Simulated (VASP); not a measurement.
# Mg3Sb2 in VASP: a series of runs

The runs below take Mg3Sb2 through single point, with PBE.

All numbers are computed with VASP 6.6.1; they aren't measurements. Logs are shortened: lines on timing, memory, paths and dates and some standing lists are left out, and cuts for length are marked.

### 1 The cell of the first run

The cell holds an amorphous packing of atoms, 10 atoms: a = 6.508 Å, b = 6.738 Å, c = 6.055 Å, α = 80.13°, β = 93.38°, γ = 90.09°.

### 2 Single point, PBE

Input file INCAR:

```
ALGO = Normal
EDIFF = 1E-6
ENCUT = 520
GGA = PE
ISIF = 2
ISMEAR = -1
LASPH = T
LCHARG = F
LREAL = F
LWAVE = F
NBANDS = 27
NELM = 100
PREC = Accurate
SIGMA = 0.05
```

Input file KPOINTS:

```
k-points
0
Gamma
  3 2 3
```

Input file POSCAR:

```
Mg3Sb2
1.0
    6.4801150000     -0.2458680000     -0.5531100000
    0.2861850000      6.7131810000      0.4994210000
    0.1779710000      0.5856530000      6.0236830000
Mg Sb
6 4
Direct
    0.6651162067      0.1622494858      0.4742802078
    0.7721872607      0.4002548042      0.8411810252
    0.2863532585      0.6866949076      0.9737607363
    0.3158090375      0.3708839858      0.6789515460
    0.1594959150      0.8437258746      0.4514130916
    0.9959162462      0.4366198015      0.2801645002
    0.5907484819      0.7194641025      0.4269463402
    0.5448476728      0.0465268083      0.0278368286
    0.1009415787      0.1310324547      0.0402281191
    0.8619790289      0.8477297999      0.7992044329
```

Potentials or basis: VASP PAW PBE potentials, release 64 (Mg, Sb).

Run with:

```sh
cat potpaw_PBE.64/Mg/POTCAR potpaw_PBE.64/Sb/POTCAR > POTCAR
mpirun -np 1 vasp_std > vasp.out
```

OUTCAR:

```text
EDIFF = 1E-6
   ENCUT = 520
   GGA = PE
   ISIF = 2
   ISMEAR = -1
   LASPH = T
   LREAL = F
   NELM = 100
   PREC = Accurate

 ion  position               nearest neighbor table
   1  0.665  0.162  0.474-  10 2.88   6 3.00   8 3.00   2 3.00   7 3.08   4 3.10   8 3.44
   2  0.772  0.400  0.841-   9 2.88   8 2.90   6 3.00   1 3.00  10 3.04   4 3.09   7 3.18
   3  0.286  0.687  0.974-   8 3.00   4 3.02   6 3.03  10 3.03   5 3.22   9 3.33   7 3.33   5 3.39

   4  0.316  0.371  0.679-   9 2.91   3 3.02   6 3.07   8 3.09   2 3.09   1 3.10   7 3.18   5 3.38

   5  0.159  0.844  0.451-   9 2.89  10 2.95   7 2.95   3 3.22   6 3.25   4 3.38   3 3.39
   6  0.996  0.437  0.280-   9 2.82   1 3.00   2 3.00   3 3.03   4 3.07   5 3.25   7 3.50
   7  0.591  0.719  0.427-   5 2.95   8 2.98  10 3.02   1 3.08   2 3.18   4 3.18   3 3.33   6 3.50

   8  0.545  0.047  0.028-   2 2.90   9 2.95   7 2.98  10 2.99   1 3.00   3 3.00   4 3.09   1 3.44
                             9 3.66
   9  0.101  0.131  0.040-   6 2.82   2 2.88   5 2.89   4 2.91   8 2.95  10 2.98   3 3.33   8 3.66

  10  0.862  0.848  0.799-   1 2.88   5 2.95   9 2.98   8 2.99   7 3.02   3 3.03   2 3.04

  LATTYP: Found a triclinic cell.
 ALAT       =     6.0547023046
 B/A-ratio  =     1.1128231472
 C/A-ratio  =     1.0749204455
 COS(alpha) =     0.0016482634
 COS(beta)  =     0.0589372797
 COS(gamma) =     0.1713642285

  Lattice vectors:

 A1 = (   0.1779710000,   0.5856530000,   6.0236830000)
 A2 = (   0.2861850000,   6.7131810000,   0.4994210000)
 A3 = (  -6.4801150000,   0.2458680000,   0.5531100000)

Analysis of symmetry for initial positions (statically):
=====================================================================
 Subroutine PRICEL returns:
 Original cell was already a primitive cell.

 Routine SETGRP: Setting up the symmetry group for a
 triclinic supercell.

 Subroutine GETGRP returns: Found  1 space group operations
 (whereof  1 operations were pure point group operations)
 out of a pool of  2 trial point group operations.

The static configuration has the point symmetry C_1 .

Analysis of symmetry for dynamics (positions and initial velocities):
=====================================================================
 Subroutine PRICEL returns:
 Original cell was already a primitive cell.

 Routine SETGRP: Setting up the symmetry group for a
 triclinic supercell.

 Subroutine GETGRP returns: Found  1 space group operations
 (whereof  1 operations were pure point group operations)
 out of a pool of  2 trial point group operations.

The dynamic configuration has the point symmetry C_1 .

 Subroutine INISYM returns: Found  1 space group operations
 (whereof  1 operations are pure point group operations),
 and found     1 'primitive' translations

----------------------------------------------------------------------------------------

                                     Primitive cell

  volume of cell :     261.1181

  direct lattice vectors                    reciprocal lattice vectors
     6.480115000 -0.245868000 -0.553110000     0.153744917 -0.006261554 -0.003933646
     0.286185000  6.713181000  0.499421000     0.004431329  0.149865483 -0.014701607
     0.177971000  0.585653000  6.023683000     0.013749852 -0.013000235  0.166869099

  length of vectors
     6.508323299  6.737812874  6.054702305     0.153922644  0.150650048  0.167938562

  position of ions in fractional coordinates (direct lattice)
     0.665116207  0.162249486  0.474280208
     0.772187261  0.400254804  0.841181025
     0.286353259  0.686694908  0.973760736
     0.315809038  0.370883986  0.678951546
     0.159495915  0.843725875  0.451413092
     0.995916246  0.436619802  0.280164500
     0.590748482  0.719464102  0.426946340
     0.544847673  0.046526808  0.027836829
     0.100941579  0.131032455  0.040228119
     0.861979029  0.847729800  0.799204433

  ion indices of the primitive-cell ions
   primitive index   ion index
                 1           1
                 2           2
                 3           3
                 4           4
                 5           5
                 6           6
                 7           7
                 8           8
                 9           9
                10          10

----------------------------------------------------------------------------------------

 KPOINTS: k-points

Automatic generation of k-mesh.
 Grid dimensions read from file:
 generate k-points for:    3    2    3

 Generating k-lattice:

  Cartesian coordinates                     Fractional coordinates (reciprocal lattice)
     0.051248306 -0.002087185 -0.001311215     0.333333333  0.000000000  0.000000000
     0.002215664  0.074932741 -0.007350803     0.000000000  0.500000000 -0.000000000
     0.004583284 -0.004333412  0.055623033    -0.000000000  0.000000000  0.333333333

  Length of vectors
     0.051307548  0.075325024  0.055979521

  Shift w.r.t. Gamma in fractional coordinates (k-lattice)
     0.000000000  0.000000000  0.000000000

 Subroutine IBZKPT returns following result:
 ===========================================

 Found     10 irreducible k-points:

 Following reciprocal coordinates:
            Coordinates               Weight
  0.000000  0.000000  0.000000      1.000000
  0.333333  0.000000  0.000000      2.000000
  0.000000  0.500000 -0.000000      1.000000
  0.333333  0.500000  0.000000      2.000000
  0.000000  0.000000  0.333333      2.000000
  0.333333  0.000000  0.333333      2.000000
 -0.333333  0.000000  0.333333      2.000000
  0.000000  0.500000  0.333333      2.000000
  0.333333  0.500000  0.333333      2.000000
 -0.333333  0.500000  0.333333      2.000000
   k-points           NKPTS =     10   k-points in BZ     NKDIM =     10   number of bands    NBANDS=     27
   number of dos      NEDOS =    301   number of ions     NIONS =     10
   total plane-waves  NPLWV = 115200
   dimension x,y,z NGX =    48 NGY =   50 NGZ =   48
   dimension x,y,z NGXF=    96 NGYF=  100 NGZF=   96
   ions per type =               6   4
   NGX,Y,Z   is equivalent  to a cutoff of  12.26, 12.34, 13.18 a.u.
   NGXF,Y,Z  is equivalent  to a cutoff of  24.52, 24.67, 26.36 a.u.
 SYSTEM =  unknown system
   PREC   = accura    normal or accurate (medium, high low for compatibility)
   ISTART =      0    job   : 0-new  1-cont  2-samecut
   ICHARG =      2    charge: 1-file 2-atom 10-const
   ISPIN  =      1    spin polarized calculation?
   LNONCOLLINEAR =      F non collinear calculations
   LSORBIT =      F    spin-orbit coupling
   LASPH  =      T    aspherical Exc in radial PAW
   ENCUT  =  520.0 eV  38.22 Ry    6.18 a.u.  12.10 12.53 11.26*2*pi/ulx,y,z
   NELM   =    100;   NELMIN=  2; NELMDL= -5     # of ELM steps
   EDIFF  = 0.1E-05   stopping-criterion for ELM
   LREAL  =      F    real-space projection
   EDIFFG = 0.1E-04   stopping-criterion for IOM
   NSW    =      0    number of steps for IOM
   IBRION =     -1    ionic relax: 0-MD 1-quasi-New 2-CG
   NFREE  =      0    steps in history (QN), initial steepest desc. (CG)
   ISIF   =      2    stress and relaxation
   ISYM   =      2    0-nonsym 1-usesym 2-fastsym
   POTIM  = 0.5000    time-step for ionic-motion
   TEBEG  =    0.0;   TEEND  =   0.0 temperature during run
   PSTRESS=    0.0 pullay stress
   NELECT =      32.0000    total number of electrons
   NUPDOWN=      -1.0000    fix difference up-down
   EMIN   =  10.00;   EMAX   =-10.00  energy-range for DOS
   EFERMI =   0.00;   METHOD = LEGACY
   ISMEAR =    -1;   SIGMA  =   0.05  broadening in eV -4-tet -1-fermi 0-gaus
   EFERMI_NEDOS =   21; number of points for ismear=-14 and -15
   IALGO  =     38    algorithm
   IMIX   =      4    mixing-type and parameters
     AMIX     =   0.40;   BMIX     =  1.00
     AMIX_MAG =   1.60;   BMIX_MAG =  1.00
  volume/ion in A,a.u.               =      26.11       176.21
  Fermi-wavevector in a.u.,A,eV,Ry     =   0.813166  1.536661  8.996699  0.661239
  Thomas-Fermi vector in A             =   1.922841
   LORBIT       =      0    0 simple, 1 ext, 2 COOP (PROOUT), +10 PAW based schemes
   GGA     = PE    functional components
[... 5 lines left out ...]
 non-spin polarized calculation
  energy-cutoff  :      520.00
  volume of cell :      261.12
 maximum number of plane-waves:      7061
   NGX = 25   NGY = 25   NGZ = 23

 number of electron      32.0000001 magnetization

 Free energy of the ion-electron system (eV)
  ---------------------------------------------------
  ext. energy  EPLUGINS =         0.00000000
  ---------------------------------------------------
  free energy    TOTEN  =       -24.52939606 eV

  energy without entropy =      -24.49425152  energy(sigma->0) =      -24.51182379

 E-fermi :   4.7389     XC(G=0):  -8.8911

 val. band max:        4.7138848103   @ k =   0.3333   0.5000   0.0000
 cond. band min:       4.7914832477   @ k =  -0.3333   0.5000   0.3333
 fundamental gap:      0.0775984374
 Fermi energy:         4.7388693960

 k-point     1 :       0.0000    0.0000    0.0000
  band No.  band energies     occupation
      1      -6.9215      2.00000
      2      -4.8560      2.00000
      3      -4.3073      2.00000
      4      -3.4173      2.00000
      5      -0.5821      2.00000
      6      -0.2418      2.00000
[... 19 lines left out ...]
     26       8.3840      0.00000
     27       8.4823      0.00000

 k-point     2 :       0.3333    0.0000    0.0000
  band No.  band energies     occupation
      1      -6.6348      2.00000
      2      -5.5409      2.00000
      3      -4.1271      2.00000
      4      -3.4635      2.00000
      5      -0.3035      2.00000
      6       0.1051      2.00000
[... 232 lines left out ...]
 k-point    10 :      -0.3333    0.5000    0.3333
  band No.  band energies     occupation
      1      -6.3578      2.00000
      2      -5.3014      2.00000
      3      -5.0017      2.00000
      4      -3.2665      2.00000
      5      -0.8561      2.00000
      6      -0.2805      2.00000
[... 19 lines left out ...]
     26       8.0838      0.00000
     27       8.5525      0.00000

------------------------ aborting loop because EDIFF is reached ----------------------------------------

  FORCE on cell =-STRESS in cart. coord.  units (eV):
  Direction    XX          YY          ZZ          XY          YZ          ZX
  --------------------------------------------------------------------------------------
  -------------------------------------------------------------------------------------
  Total        6.7185218      5.6274131      4.3827669      0.6066493      0.9511670      1.4243804
  in kB       41.2237288     34.5288679     26.8919262      3.7222986      5.8362021      8.7397606
  external PRESSURE =      34.2148410 kB  Pullay stress =       0.0000000 kB

 VOLUME and BASIS-vectors are now :
 -----------------------------------------------------------------------------
  energy-cutoff  :      520.00
  volume of cell :      261.12
      direct lattice vectors                 reciprocal lattice vectors
     6.480115000 -0.245868000 -0.553110000     0.153744917 -0.006261554 -0.003933646
     0.286185000  6.713181000  0.499421000     0.004431329  0.149865483 -0.014701607
     0.177971000  0.585653000  6.023683000     0.013749852 -0.013000235  0.166869099

 POSITION                                       TOTAL-FORCE (eV/Angst)
 -----------------------------------------------------------------------------------
      4.44087      1.20344      2.57006        -0.252813     -0.019280     -0.269407
      5.26812      2.98977      4.83980         0.105373      0.573989     -0.354924
      2.22542      5.10979      6.05019         0.329885      0.000767      0.068967
      2.27345      2.80979      4.10034        -0.276314      0.215758     -0.308206
      1.35535      5.88924      3.05233        -0.022368     -0.142292      0.126589
      6.62847      2.85032      1.35483        -0.070676      0.567853      0.623990
      4.11000      4.93469      2.60436        -0.316907     -0.879395      0.038133
      3.54895      0.19469     -0.11044        -0.190493      0.216180     -0.384722
      0.69877      0.87839      0.25193        -0.005042      0.440611      0.439297
      5.97057      5.94709      4.76076         0.699354     -0.974190      0.020284
 -----------------------------------------------------------------------------------
    total drift:                                0.000348      0.000248     -0.000167

  FREE ENERGIE OF THE ION-ELECTRON SYSTEM (eV)
  ---------------------------------------------------
  free  energy   TOTEN  =       -24.5293960556 eV

  energy  without entropy=      -24.4942515189  energy(sigma->0) =      -24.51182379
```

It took 33 s on 1 thread of Intel Xeon Platinum 8559C (Emerald Rapids), shared host; peak memory 0.35 GiB.

Results:

- Free energy: -24.5294 eV
- Pressure: 3.4 GPa
- Largest force: 1.199 eV/Å
- Band gap on the k mesh: zero (band 16 reaches 4.79 eV, above the bottom of band 17 at 4.57 eV)

Forces on the atoms (eV/Å):
```
Mg  -0.253 -0.019 -0.269
Mg   0.105  0.574 -0.355
Mg   0.330  0.001  0.069
Mg  -0.276  0.216 -0.308
Mg  -0.022 -0.142  0.127
Mg  -0.071  0.568  0.624
Sb  -0.317 -0.879  0.038
Sb  -0.190  0.216 -0.385
Sb  -0.005  0.441  0.439
Sb   0.699 -0.974  0.020
```

Stress tensor (GPa, compression positive):
```
4.12 0.37 0.87
0.37 3.45 0.58
0.87 0.58 2.69
```

Levels at points of the mesh, in eV from the Fermi level:
| k point | band 13 | band 14 | band 15 | band 16 | band 17 | band 18 | band 19 | band 20 |
| --- | --- | --- | --- | --- | --- | --- | --- | --- |
| (0.00, 0.00, 0.00) | -1.50 | -0.79 | -0.58 | -0.30 | -0.10 | 0.08 | 0.56 | 0.93 |
| (0.00, 0.50, 0.00) | -1.62 | -1.17 | -1.04 | -0.37 | -0.17 | 0.65 | 1.13 | 1.48 |

Caveat: the k points lie up to 0.47 Å⁻¹ apart; spin-orbit coupling is left out, which moves the levels of the heavy elements.

### 3 Single point, PBE

Input file INCAR:

```
PREC = Accurate
ENCUT = 520
EDIFF = 1E-7
ISMEAR = -1
SIGMA = 0.05
LREAL = False
LASPH = True
NELM = 100
ALGO = Normal
ISIF = 2
LWAVE = False
LCHARG = False
GGA = PE
NBANDS = 27
```

Input file KPOINTS:

```
Automatic mesh
0
Gamma
  3 2 3
```

Input file POSCAR:

```
Mg3Sb2
1.0
    6.4801150000     -0.2458680000     -0.5531100000
    0.2861850000      6.7131810000      0.4994210000
    0.1779710000      0.5856530000      6.0236830000
Mg Sb
6 4
Direct
    0.6610198401      0.1587126032      0.4826137559
    0.7740090326      0.3866436053      0.8534978019
    0.2862773897      0.6906601695      0.9855370368
    0.3040001902      0.3819325851      0.6818719364
    0.1595224343      0.8566591044      0.4429446083
    0.9850738000      0.4114345077      0.2866540514
    0.5823294260      0.7190808690      0.4237836125
    0.5496360884      0.0465761624      0.0323172888
    0.1033936112      0.1354005399      0.0404161652
    0.8629457129      0.8487003453      0.7900850905
```

Potentials or basis: VASP PAW PBE potentials, release 64 (Mg, Sb).

Run with:

```sh
cat potpaw_PBE.64/Mg/POTCAR potpaw_PBE.64/Sb/POTCAR > POTCAR
mpirun -np 1 vasp_std > vasp.out
```

It took 40 s on 1 thread of Intel Xeon Platinum 8559C (Emerald Rapids), shared host; peak memory 0.34 GiB.

Results (log left out):

| Item | Value |
| --- | --- |
| Free energy | -24.3078 eV |
| Pressure | 4.0 GPa |
| Largest force | 1.398 eV/Å |
| Band gap on the k mesh | zero (band 16 reaches 4.80 eV, above the bottom of band 17 at 4.54 eV) |

Forces in eV/Å, atoms in the order of the input:
```
Mg  -0.544  0.045 -0.235
Mg  -0.078  1.038 -0.679
Mg   0.176 -0.053  0.035
Mg  -0.086  0.165 -0.362
Mg  -0.058 -0.267  0.363
Mg   0.142  1.078  0.879
Sb  -0.197 -0.890  0.220
Sb  -0.313  0.082 -0.434
Sb   0.221 -0.057  0.054
Sb   0.737 -1.140  0.158
```

Stress tensor (GPa, compression positive):
```
4.53 0.15 0.71
0.15 3.91 0.43
0.71 0.43 3.45
```

Levels at points of the mesh, in eV from the Fermi level:
| k point | band 14 | band 15 | band 16 | band 17 | band 18 | band 19 |
| --- | --- | --- | --- | --- | --- | --- |
| (0.00, 0.00, 0.00) | -0.86 | -0.60 | -0.24 | -0.15 | 0.08 | 0.51 |
| (0.00, 0.50, 0.00) | -1.23 | -1.07 | -0.44 | -0.22 | 0.63 | 1.13 |

Caveat: the k points lie up to 0.47 Å⁻¹ apart; spin-orbit coupling is left out, which moves the levels of the heavy elements.

### 4 Single point, PBE

Input file INCAR:

```
SYSTEM = Mg3Sb2
ALGO = Normal ; EDIFF = 1E-6
ENCUT = 520 ; GGA = PE
ISIF = 2 ; ISMEAR = -1
LASPH = .True. ; LCHARG = .False.
LREAL = .False. ; LWAVE = .False.
NBANDS = 27 ; NELM = 100
PREC = Accurate ; SIGMA = 0.05
```

Input file KPOINTS:

```
k-points
0
Gamma
  3 2 3
  0 0 0
```

Input file POSCAR:

```
Mg3Sb2
1.0
    6.4801150000     -0.2458680000     -0.5531100000
    0.2861850000      6.7131810000      0.4994210000
    0.1779710000      0.5856530000      6.0236830000
Mg Sb
6 4
Direct
    0.6502719237      0.1552254433      0.4922822230
    0.7790925413      0.3779625159      0.8527936244
    0.2815878017      0.6946776640      1.0028899953
    0.2907673677      0.3938196244      0.6858856198
    0.1641520826      0.8737902274      0.4309408329
    0.9635891418      0.4031646788      0.2927267061
    0.5786056637      0.7201891317      0.4216722564
    0.5526650635      0.0465318131      0.0388441106
    0.1075691667      0.1409115249      0.0435108234
    0.8628647936      0.8436564624      0.7833022408
```

Run with:

```sh
cat potpaw_PBE.64/Mg/POTCAR potpaw_PBE.64/Sb/POTCAR > POTCAR
mpirun -np 1 vasp_std > vasp.out
```

It took 35 s on 1 thread of Intel Xeon Platinum 8559C (Emerald Rapids), shared host; peak memory 0.34 GiB.

It converged, with:

```
Free energy            : -24.1443 eV
Pressure               : 4.3 GPa
Largest force          : 1.526 eV/Å
Band gap on the k mesh : zero (band 16 reaches 4.83 eV, above the bottom of band 17 at 4.51 eV)
```

Forces in eV/Å, atoms in the order of the input:
```
Mg  -0.720  0.014 -0.155
Mg  -0.195  1.213 -0.853
Mg   0.067 -0.146 -0.092
Mg   0.030  0.175 -0.483
Mg  -0.133 -0.438  0.901
Mg   0.275  1.191  0.914
Sb  -0.163 -0.973  0.328
Sb  -0.237  0.108 -0.586
Sb   0.214 -0.087 -0.224
Sb   0.862 -1.057  0.249
```

Stress tensor (GPa, compression positive):
```
 4.63 -0.01  0.75
-0.01  4.23 -0.16
 0.75 -0.16  4.16
```

Levels at points of the mesh, in eV from the Fermi level:
```tsv
k point	band 12	band 13	band 14	band 15	band 16	band 17	band 18	band 19	band 20	band 21
(0.00, 0.00, 0.00)	-2.29	-1.52	-0.98	-0.58	-0.23	-0.19	0.08	0.48	0.98	1.45
(0.00, 0.50, 0.00)	-1.77	-1.74	-1.26	-1.04	-0.48	-0.27	0.57	1.10	1.35	1.65
```

Caveat: the k points lie up to 0.47 Å⁻¹ apart; spin-orbit coupling is left out, which moves the levels of the heavy elements.
